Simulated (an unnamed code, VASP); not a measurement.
**One calculation of SiC, two programs**

```
Si C
1.0
     3.17231    0.00000    0.00000
    -1.58616    2.74730    0.00000
     0.00000    0.00000   15.56597
Si C
6 6
Direct
  0.00000 0.00000 0.12504
  0.00000 0.00000 0.62504
  0.33333 0.66667 0.29189
  0.66667 0.33333 0.79175
  0.33333 0.66667 0.95837
  0.66667 0.33333 0.45825
  0.00000 0.00000 0.99676
  0.00000 0.00000 0.50261
  0.33333 0.66667 0.16956
  0.66667 0.33333 0.66410
  0.33333 0.66667 0.83613
  0.66667 0.33333 0.33050
```

Change from the starting cell: mode 32 frozen in at -0.044 Å, equal normal strain along x, y and z +0.0250.

Alike in both runs: task single point; functional PBE; k mesh 12 × 12 × 2; occupations gaussian, width 0.05 eV; no spin polarisation.

```csv
,VASP,unnamed code
version,VASP 6.6.1,unnamed code
potentials or method,"VASP PAW PBE potentials, release 64 (Si, C)","scalar-relativistic, plane waves, PAW"
plane-wave cutoff (eV),520,520
valence electrons in the cell,48,48
```

|  | VASP | unnamed code | unnamed code less VASP |
| --- | --- | --- | --- |
| gap on the k mesh at the Fermi level (eV) | 2.01 | 2.02 | +0.002 |
| least direct gap on the mesh (eV) | 3.09 | 3.09 | +0.003 |
| pressure (GPa) | -13.3 | -13.4 | 0.00 |
| traceless stress, the component that is largest in VASP (GPa) | 0.35 | 0.35 | -0.001 |
| rms of the force components (eV/Å) | 0.447 | 0.446 | -0.0002 |

Atom by atom the forces differ by 0.001 eV/Å (rms over components).

Run times:

- unnamed code: 11 s of wall time on 4 threads of an Arm Neoverse N1, started by `dft run input.yaml --threads 4 --pin off --max-ram 8192MiB --backend cpu --events-out ev --progress --plain --runs-dir out`.

Each time is that of a single run on a shared host, so it is rough. A run may also have computed things that aren't shown. The unnamed code was a development build.
